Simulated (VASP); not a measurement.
# CdRuC6N6 (Fm-3m) in VASP: a series of runs

CdRuC6N6 is run at these levels: PBE; tasks: single point.

Everything below comes from runs of VASP 6.6.1. Logs are shortened: lines on timing, memory, paths and dates and some standing lists are left out, and cuts for length are marked.

**1. The cell of the first run**

Symmetry: Fm-3m, No. 225, cubic system. Conventional cell: a = 10.312 Å, b = 10.312 Å, c = 10.312 Å, α = 90.00°, β = 90.00°, γ = 90.00°. Cd (site symmetry m-3m) has 6 C at 2.00 Å within 2.7 Å. Within 2.6 Å of Ru (site symmetry m-3m) lie 6 N at 1.98 Å. Within 1.6 Å of C (site symmetry 4mm) lie 1 N at 1.17 Å. Within 1.6 Å of N (site symmetry 4mm) lie 1 C at 1.17 Å.

**2. Single point, PBE, collinear spin, ferromagnetic start**

Input file INCAR:

```
SYSTEM = CdRuC6N6
PREC = Accurate
ENCUT = 520
EDIFF = 1E-6
ISMEAR = 0
SIGMA = 0.1
LREAL = .FALSE.
LASPH = .TRUE.
NELM = 150
ALGO = Normal
ISIF = 2
LWAVE = .FALSE.
LCHARG = .FALSE.
ISPIN = 2
MAGMOM = 0 1 0 0 0 0 0 0 0 0 0 0 0 0
LORBIT = 11
LMAXMIX = 4
GGA = PE
NBANDS = 57
KPAR = 2
```

Input file KPOINTS:

```
Automatic mesh
0
G
  4 4 4
  0 0 0
```

Input file POSCAR:

```
CdRuC6N6
1.0
    0.0000000000      5.1560000000      5.1560000000
    5.1560000000      0.0000000000      5.1560000000
    5.1560000000      5.1560000000      0.0000000000
Cd Ru C N
1 1 6 6
Direct
    0.0000000000      0.0000000000      0.0000000000
    0.5000000000      0.5000000000      0.5000000000
    0.8059542300      0.1940457700      0.1940457700
    0.1940457700      0.8059542300      0.1940457700
    0.1940457700      0.1940457700      0.8059542300
    0.1940457700      0.8059542300      0.8059542300
    0.8059542300      0.1940457700      0.8059542300
    0.8059542300      0.8059542300      0.1940457700
    0.6924941800      0.3075058200      0.3075058200
    0.3075058200      0.6924941800      0.3075058200
    0.3075058200      0.3075058200      0.6924941800
    0.3075058200      0.6924941800      0.6924941800
    0.6924941800      0.3075058200      0.6924941800
    0.6924941800      0.6924941800      0.3075058200
```

Potentials or basis: VASP PAW PBE potentials, release 64 (Cd, Ru_pv, C, N).

The run is started by

```bash
cat potpaw_PBE.64/Cd/POTCAR potpaw_PBE.64/Ru_pv/POTCAR potpaw_PBE.64/C/POTCAR potpaw_PBE.64/N/POTCAR > POTCAR
mpirun -np 2 vasp_std > vasp.out
```

OUTCAR:

```text
SYSTEM = CdRuC6N6
   PREC = Accurate
   ENCUT = 520
   EDIFF = 1E-6
   ISMEAR = 0
   LREAL = .FALSE.
   LASPH = .TRUE.
   NELM = 150
   ISIF = 2
   ISPIN = 2
   LORBIT = 11
   GGA = PE

 ion  position               nearest neighbor table
   1  0.000  0.000  0.000-   3 2.00   4 2.00   5 2.00   6 2.00   7 2.00   8 2.00
   2  0.500  0.500  0.500-   9 1.98  10 1.98  11 1.98  12 1.98  13 1.98  14 1.98
   3  0.806  0.194  0.194-   9 1.17   1 2.00
   4  0.194  0.806  0.194-  10 1.17   1 2.00
   5  0.194  0.194  0.806-  11 1.17   1 2.00
   6  0.194  0.806  0.806-  12 1.17   1 2.00
   7  0.806  0.194  0.806-  13 1.17   1 2.00
   8  0.806  0.806  0.194-  14 1.17   1 2.00
   9  0.692  0.308  0.308-   3 1.17   2 1.98
  10  0.308  0.692  0.308-   4 1.17   2 1.98
  11  0.308  0.308  0.692-   5 1.17   2 1.98
  12  0.308  0.692  0.692-   6 1.17   2 1.98
  13  0.692  0.308  0.692-   7 1.17   2 1.98
  14  0.692  0.692  0.308-   8 1.17   2 1.98

  LATTYP: Found a face centered cubic cell.
 ALAT       =    10.3120000000

  Lattice vectors:

 A1 = (   0.0000000000,   5.1560000000,   5.1560000000)
 A2 = (   5.1560000000,   0.0000000000,   5.1560000000)
 A3 = (   5.1560000000,   5.1560000000,   0.0000000000)

Analysis of symmetry for initial positions (statically):
=====================================================================
 Subroutine PRICEL returns:
 Original cell was already a primitive cell.

 Routine SETGRP: Setting up the symmetry group for a
 face centered cubic supercell.

 Subroutine GETGRP returns: Found 48 space group operations
 (whereof 48 operations were pure point group operations)
 out of a pool of 48 trial point group operations.

The static configuration has the point symmetry O_h .

Analysis of symmetry for dynamics (positions and initial velocities):
=====================================================================
 Subroutine PRICEL returns:
 Original cell was already a primitive cell.

 Routine SETGRP: Setting up the symmetry group for a
 face centered cubic supercell.

 Subroutine GETGRP returns: Found 48 space group operations
 (whereof 48 operations were pure point group operations)
 out of a pool of 48 trial point group operations.

The dynamic configuration has the point symmetry O_h .

Analysis of structural, dynamic, and magnetic symmetry:
=====================================================================
 Subroutine PRICEL returns:
 Original cell was already a primitive cell.

 Routine SETGRP: Setting up the symmetry group for a
 face centered cubic supercell.

 Subroutine GETGRP returns: Found 48 space group operations
 (whereof 48 operations were pure point group operations)
 out of a pool of 48 trial point group operations.

The overall configuration has the point symmetry O_h .

 Subroutine INISYM returns: Found 48 space group operations
 (whereof 48 operations are pure point group operations),
 and found     1 'primitive' translations

----------------------------------------------------------------------------------------

                                     Primitive cell

  volume of cell :     274.1377

  direct lattice vectors                    reciprocal lattice vectors
     0.000000000  5.156000000  5.156000000    -0.096974399  0.096974399  0.096974399
     5.156000000  0.000000000  5.156000000     0.096974399 -0.096974399  0.096974399
     5.156000000  5.156000000  0.000000000     0.096974399  0.096974399 -0.096974399

  length of vectors
     7.291685128  7.291685128  7.291685128     0.167964586  0.167964586  0.167964586

  position of ions in fractional coordinates (direct lattice)
     0.000000000  0.000000000  0.000000000
     0.500000000  0.500000000  0.500000000
     0.805954230  0.194045770  0.194045770
     0.194045770  0.805954230  0.194045770
     0.194045770  0.194045770  0.805954230
     0.194045770  0.805954230  0.805954230
     0.805954230  0.194045770  0.805954230
     0.805954230  0.805954230  0.194045770
     0.692494180  0.307505820  0.307505820
     0.307505820  0.692494180  0.307505820
     0.307505820  0.307505820  0.692494180
     0.307505820  0.692494180  0.692494180
     0.692494180  0.307505820  0.692494180
     0.692494180  0.692494180  0.307505820

  ion indices of the primitive-cell ions
   primitive index   ion index
                 1           1
                 2           2
                 3           3
                 4           4
                 5           5
                 6           6
                 7           7
                 8           8
                 9           9
                10          10
                11          11
                12          12
                13          13
                14          14
[... 34 lines left out ...]
 -0.250000  0.250000  0.000000     12.000000
  0.500000  0.500000  0.000000      3.000000
 -0.250000  0.500000  0.250000      6.000000
[... 57 lines left out ...]

 Free energy of the ion-electron system (eV)
  ---------------------------------------------------
  ext. energy  EPLUGINS =         0.00000000
  ---------------------------------------------------
  free energy    TOTEN  =      -102.39542297 eV

  energy without entropy =     -102.37003022  energy(sigma->0) =     -102.38272660

 E-fermi :  -0.9464     XC(G=0):  -7.1246

 val. band max:       -0.9774909020   @ k =   0.5000   0.5000   0.0000
 cond. band min:      -0.9309259684   @ k =  -0.2500   0.5000   0.2500
 fundamental gap:      0.0465649336
 Fermi energy:        -0.9464208843

 spin component 1

 k-point     1 :       0.0000    0.0000    0.0000
  band No.  band energies     occupation
      1     -43.3782      1.00000
      2     -43.3782      1.00000
      3     -43.3782      1.00000
      4     -18.9295      1.00000
      5     -18.6115      1.00000
      6     -18.6115      1.00000
[... 429 lines left out ...]
     51       4.1320      0.00000
     52       4.1320      0.00000
 Fermi energy:        -0.9464208843

 spin component 2

 k-point     1 :       0.0000    0.0000    0.0000
  band No.  band energies     occupation
      1     -43.3011      1.00000
      2     -43.3011      1.00000
      3     -43.3011      1.00000
      4     -18.8534      1.00000
      5     -18.5341      1.00000
      6     -18.5341      1.00000
[... 429 lines left out ...]
     51       4.3738      0.00000
     52       4.3738      0.00000
 [bands above 52 left out]

------------------------ aborting loop because EDIFF is reached ----------------------------------------

  FORCE on cell =-STRESS in cart. coord.  units (eV):
  Direction    XX          YY          ZZ          XY          YZ          ZX
  --------------------------------------------------------------------------------------
  -------------------------------------------------------------------------------------
  Total       15.7276163     15.7276163     15.7276163      0.0000000      0.0000000      0.0000000
  in kB       91.9188887     91.9188887     91.9188887      0.0000000      0.0000000      0.0000000
  external PRESSURE =      91.9188887 kB  Pullay stress =       0.0000000 kB

 VOLUME and BASIS-vectors are now :
 -----------------------------------------------------------------------------
  energy-cutoff  :      520.00
  volume of cell :      274.14
      direct lattice vectors                 reciprocal lattice vectors
     0.000000000  5.156000000  5.156000000    -0.096974399  0.096974399  0.096974399
     5.156000000  0.000000000  5.156000000     0.096974399 -0.096974399  0.096974399
     5.156000000  5.156000000  0.000000000     0.096974399  0.096974399 -0.096974399

 POSITION                                       TOTAL-FORCE (eV/Angst)
 -----------------------------------------------------------------------------------
      0.00000      0.00000      0.00000         0.000000      0.000000      0.000000
      5.15600      5.15600      5.15600         0.000000      0.000000      0.000000
      2.00100      5.15600      5.15600         4.035445      0.000000      0.000000
      5.15600      2.00100      5.15600         0.000000      4.035445      0.000000
      5.15600      5.15600      2.00100         0.000000      0.000000      4.035445
      8.31100      5.15600      5.15600        -4.035445      0.000000      0.000000
      5.15600      8.31100      5.15600         0.000000     -4.035445      0.000000
      5.15600      5.15600      8.31100         0.000000      0.000000     -4.035445
      3.17100      5.15600      5.15600        -0.465993      0.000000      0.000000
      5.15600      3.17100      5.15600         0.000000     -0.465993      0.000000
      5.15600      5.15600      3.17100         0.000000      0.000000     -0.465993
      7.14100      5.15600      5.15600         0.465993      0.000000      0.000000
      5.15600      7.14100      5.15600         0.000000      0.465993      0.000000
      5.15600      5.15600      7.14100         0.000000      0.000000      0.465993
 -----------------------------------------------------------------------------------
    total drift:                                0.000000      0.000000      0.000000

  FREE ENERGIE OF THE ION-ELECTRON SYSTEM (eV)
  ---------------------------------------------------
  free  energy   TOTEN  =      -102.3954229703 eV

  energy  without entropy=     -102.3700302232  energy(sigma->0) =     -102.38272660

 total charge

# of ion       s       p       d       tot
------------------------------------------
    1        0.570   0.912   9.460  10.943
    2        0.350   6.400   5.971  12.721
    3        0.952   1.662   0.000   2.614
    4        0.952   1.662   0.000   2.614
    5        0.952   1.662   0.000   2.614
    6        0.952   1.662   0.000   2.614
    7        0.952   1.662   0.000   2.614
    8        0.952   1.662   0.000   2.614
    9        1.301   2.584   0.000   3.885
   10        1.301   2.584   0.000   3.885
   11        1.301   2.584   0.000   3.885
   12        1.301   2.584   0.000   3.885
   13        1.301   2.584   0.000   3.885
   14        1.301   2.584   0.000   3.885
--------------------------------------------------
tot         14.436  32.788  15.432  62.656

 magnetization (x)

# of ion       s       p       d       tot
------------------------------------------
    1       -0.013  -0.022   0.451   0.416
    2        0.004   0.008   0.102   0.114
    3        0.066   0.116   0.000   0.181
    4        0.066   0.116   0.000   0.181
    5        0.066   0.116   0.000   0.181
    6        0.066   0.116   0.000   0.181
    7        0.066   0.116   0.000   0.181
    8        0.066   0.116   0.000   0.181
    9        0.004  -0.009   0.000  -0.005
   10        0.004  -0.009   0.000  -0.005
   11        0.004  -0.009   0.000  -0.005
   12        0.004  -0.009   0.000  -0.005
   13        0.004  -0.009   0.000  -0.005
   14        0.004  -0.009   0.000  -0.005
--------------------------------------------------
tot          0.409   0.627   0.553   1.588
```

It took 2.6 min on 2 MPI ranks of AMD EPYC 9R45 (Zen 5), shared host; peak memory 0.62 GiB.

What came out:

```
Free energy                                           : -102.3954 eV
Pressure                                              : 9.2 GPa
Largest force                                         : 4.035 eV/Å
Band gap on the k mesh                                : zero (filled and empty bands overlap)
Net moment                                            : 1.99 μB per cell
Site moments                                          : Cd +0.42; Ru +0.11; C +0.18; N -0.01 μB
Valence electrons inside the program's atomic spheres : Cd 10.94; Ru 12.72; C 2.61; N 3.88
```

Forces in eV/Å, atoms in the order of the input:
```
Cd   0.000  0.000  0.000
Ru   0.000  0.000  0.000
C    4.035  0.000  0.000
C    0.000  4.035  0.000
C    0.000  0.000  4.035
C   -4.035  0.000  0.000
C    0.000 -4.035  0.000
C    0.000  0.000 -4.035
N   -0.466  0.000  0.000
N    0.000 -0.466  0.000
N    0.000  0.000 -0.466
N    0.466  0.000  0.000
N    0.000  0.466  0.000
N    0.000  0.000  0.466
```

Levels at points of the mesh, in eV from the Fermi level:
Spin up:
```csv
k point,band 37,band 38,band 39,band 40,band 41,band 42,band 43,band 44,band 45,band 46
"(0.00, 0.00, 0.00)",-0.76,-0.76,-0.66,-0.66,-0.66,3.94,3.94,3.94,4.31,4.31
"(0.50, 0.00, 0.00)",-0.43,-0.43,-0.40,-0.38,-0.38,3.32,3.57,3.57,4.25,4.25
"(0.50, 0.50, 0.00)",-0.75,-0.66,-0.63,-0.13,-0.13,3.83,4.11,4.11,4.21,4.21
```
Spin down:
| k point | band 37 | band 38 | band 39 | band 40 | band 41 | band 42 |
| --- | --- | --- | --- | --- | --- | --- |
| (0.00, 0.00, 0.00) | -0.50 | -0.50 | -0.50 | -0.04 | -0.04 | 4.24 |
| (0.50, 0.00, 0.00) | -0.22 | -0.22 | -0.22 | 0.29 | 0.29 | 3.53 |
| (0.50, 0.50, 0.00) | -0.50 | -0.03 | 0.02 | 0.02 | 0.11 | 4.12 |

Caveat: the cell stands under pressure; forces of over 1 eV/Å act on the atoms, so gaps and moduli don't describe the material at rest.

**3. Single point, PBE, collinear spin, ferromagnetic start**

This run uses another cell than the first one, of 25.00 Å³/atom.

Input file INCAR:

```
ALGO = Normal ; EDIFF = 1E-7
ENCUT = 520 ; GGA = PE
ISIF = 2 ; ISMEAR = 0
ISPIN = 2 ; KPAR = 2
LASPH = T ; LCHARG = F
LMAXMIX = 4 ; LORBIT = 11
LREAL = F ; LWAVE = F
MAGMOM = 0 1 0 0 0 0 0 0 0 0 0 0 0 0 ; NBANDS = 57
NELM = 150 ; PREC = Accurate
SIGMA = 0.1
```

Input file KPOINTS:

```
k-points
0
Gamma
  4 4 4
```

Input file POSCAR:

```
CdRuC6N6
1.0
    0.0000000000      5.5931070117      5.5931070117
    5.5931070117      0.0000000000      5.5931070117
    5.5931070117      5.5931070117      0.0000000000
Cd Ru C N
1 1 6 6
Direct
    0.0000000000      0.0000000000      0.0000000000
    0.5000000000      0.5000000000      0.5000000000
    0.7827581410      0.2172418590      0.2172418590
    0.2172418590      0.7827581410      0.2172418590
    0.2172418590      0.2172418590      0.7827581410
    0.2172418590      0.7827581410      0.7827581410
    0.7827581410      0.2172418590      0.7827581410
    0.7827581410      0.7827581410      0.2172418590
    0.6778073508      0.3221926492      0.3221926492
    0.3221926492      0.6778073508      0.3221926492
    0.3221926492      0.3221926492      0.6778073508
    0.3221926492      0.6778073508      0.6778073508
    0.6778073508      0.3221926492      0.6778073508
    0.6778073508      0.6778073508      0.3221926492
```

Potentials or basis: VASP PAW PBE potentials, release 64 (Cd, Ru_pv, C, N).

The run is started by

```bash
cat potpaw_PBE.64/Cd/POTCAR potpaw_PBE.64/Ru_pv/POTCAR potpaw_PBE.64/C/POTCAR potpaw_PBE.64/N/POTCAR > POTCAR
mpirun -np 2 vasp_std > vasp.out
```

Wall time 3 min (2 MPI ranks of AMD EPYC 9R45 (Zen 5), shared host); peak memory 0.81 GiB.

The run converged. Its results:

```yaml
Free_energy: -106.1457 eV
Pressure: 0.3 GPa
Largest_force: 0.361 eV/Å
Band_gap_on_the_k_mesh: zero (filled and empty bands overlap)
Net_moment: 2.00 μB per cell
Site_moments: Cd -0.00; Ru +1.31; C +0.05; N +0.01 μB
Valence_electrons_inside_the_program's_atomic_spheres: Cd 10.21; Ru 12.46; C 2.52; N 3.92
```

Forces in eV/Å, atoms in the order of the input:
```
Cd   0.000  0.000  0.000
Ru   0.000  0.000  0.000
C   -0.334  0.000  0.000
C    0.000 -0.334  0.000
C    0.000  0.000 -0.334
C    0.334  0.000  0.000
C    0.000  0.334  0.000
C    0.000  0.000  0.334
N    0.361  0.000  0.000
N    0.000  0.361  0.000
N    0.000  0.000  0.361
N   -0.361  0.000  0.000
N    0.000 -0.361  0.000
N    0.000  0.000 -0.361
```

Levels at points of the mesh, in eV from the Fermi level:
Spin up:
```
           k point  band 37  band 38  band 39  band 40  band 41  band 42  band 43  band 44  band 45  band 46
(0.00, 0.00, 0.00)    -0.87    -0.87    -0.87    -0.64    -0.64     3.96     3.96     5.31     5.31     5.31
(0.50, 0.00, 0.00)    -0.76    -0.76    -0.75    -0.21    -0.21     3.81     3.81     4.93     5.18     5.18
(0.50, 0.50, 0.00)    -0.88    -0.68    -0.68    -0.64    -0.45     3.63     3.97     5.14     5.43     5.56
```
Spin down:
```csv
k point,band 36,band 37,band 38,band 39,band 40,band 41,band 42,band 43
"(0.00, 0.00, 0.00)",-1.87,-0.53,-0.53,-0.07,-0.07,-0.07,4.36,4.36
"(0.50, 0.00, 0.00)",-1.84,-0.15,-0.15,0.04,0.04,0.04,4.22,4.22
"(0.50, 0.50, 0.00)",-1.61,-0.52,-0.37,-0.07,0.13,0.13,4.04,4.37
```

**4. Single point, PBE, collinear spin, ferromagnetic start**

This run uses another cell than the first one, of 25.00 Å³/atom.

Input file INCAR:

```
SYSTEM = CdRuC6N6
  ALGO = Normal
  EDIFF = 1E-6
  ENCUT = 520
  GGA = PE
  ISIF = 2
  ISMEAR = 0
  ISPIN = 2
  KPAR = 2
  LASPH = .TRUE.
  LCHARG = .TRUE.
  LMAXMIX = 4
  LORBIT = 11
  LREAL = .FALSE.
  LVHAR = .TRUE.
  LWAVE = .FALSE.
  MAGMOM = 0 1.09 0 0 0 0 0 0 0 0 0 0 0 0
  NBANDS = 57
  NELM = 150
  PREC = Accurate
  SIGMA = 0.1
```

Input file KPOINTS:

```
k-points
0
G
  6 6 6
  0 0 0
```

POSCAR is that of step 3.

The run is started by

```bash
cat potpaw_PBE.64/Cd/POTCAR potpaw_PBE.64/Ru_pv/POTCAR potpaw_PBE.64/C/POTCAR potpaw_PBE.64/N/POTCAR > POTCAR
mpirun -np 2 vasp_std > vasp.out
```

Wall time 5 min (2 MPI ranks of AMD EPYC 9R45 (Zen 5), shared host); peak memory 0.97 GiB.

The run converged. Its results:

| Property | Result |
| --- | --- |
| Free energy | -106.1458 eV |
| Pressure | 0.3 GPa |
| Largest force | 0.364 eV/Å |
| Band gap on the k mesh | zero (filled and empty bands overlap) |
| Net moment | 2.00 μB per cell |
| Site moments | Cd -0.00; Ru +1.32; C +0.05; N +0.01 μB |
| Valence electrons inside the program's atomic spheres | Cd 10.21; Ru 12.46; C 2.52; N 3.92 |

Forces on the atoms (eV/Å):
```
Cd   0.000  0.000  0.000
Ru   0.000  0.000  0.000
C   -0.335  0.000  0.000
C    0.000 -0.335  0.000
C    0.000  0.000 -0.335
C    0.335  0.000  0.000
C    0.000  0.335  0.000
C    0.000  0.000  0.335
N    0.364  0.000  0.000
N    0.000  0.364  0.000
N    0.000  0.000  0.364
N   -0.364  0.000  0.000
N    0.000 -0.364  0.000
N    0.000  0.000 -0.364
```

Levels at points of the mesh, in eV from the Fermi level:
Spin up:
```csv
k point,band 38,band 39,band 40,band 41,band 42,band 43,band 44,band 45
"(0.00, 0.00, 0.00)",-0.87,-0.87,-0.64,-0.64,3.96,3.96,5.31,5.31
"(0.50, 0.00, 0.00)",-0.77,-0.75,-0.21,-0.21,3.81,3.81,4.93,5.19
"(0.50, 0.50, 0.00)",-0.68,-0.68,-0.63,-0.45,3.63,3.97,5.14,5.43
```
Spin down:
```tsv
k point	band 36	band 37	band 38	band 39	band 40	band 41	band 42	band 43
(0.00, 0.00, 0.00)	-1.87	-0.53	-0.53	-0.07	-0.07	-0.07	4.36	4.36
(0.50, 0.00, 0.00)	-1.84	-0.14	-0.14	0.04	0.04	0.04	4.22	4.22
(0.50, 0.50, 0.00)	-1.61	-0.52	-0.37	-0.07	0.13	0.13	4.04	4.37
```

**5. The runs side by side**

| cell | k mesh | gap on the mesh (eV) | pressure (GPa) | moment (μB) | largest force (eV/Å) |
| --- | --- | --- | --- | --- | --- |
| a = 7.292 Å, angles 60.0°, 14 atoms, atomic positions A | 4 × 4 × 4 | none | 9.2 | 1.99 | 4.04 |
| a = 7.910 Å, angles 60.0°, 14 atoms, atomic positions B | 4 × 4 × 4 | none | 0.3 | 2.00 | 0.36 |
| a = 7.910 Å, angles 60.0°, 14 atoms, atomic positions B | 6 × 6 × 6 | none | 0.3 | 2.00 | 0.36 |

Alike in all rows: task single point; level PBE; potentials or basis VASP PAW PBE potentials, release 64 (Cd, Ru_pv, C, N); spin collinear, ferromagnetic start; cutoff (eV) 520; smearing gaussian 0.1 eV.

Caveats: the cell stands under pressure (at least some runs); forces of over 1 eV/Å act on the atoms, so gaps and moduli don't describe the material at rest (at least some runs).

Absolute energies hang on the potentials; compare differences alone.

The gap in the log of VASP goes by the Fermi energy; the results here count the filled bands.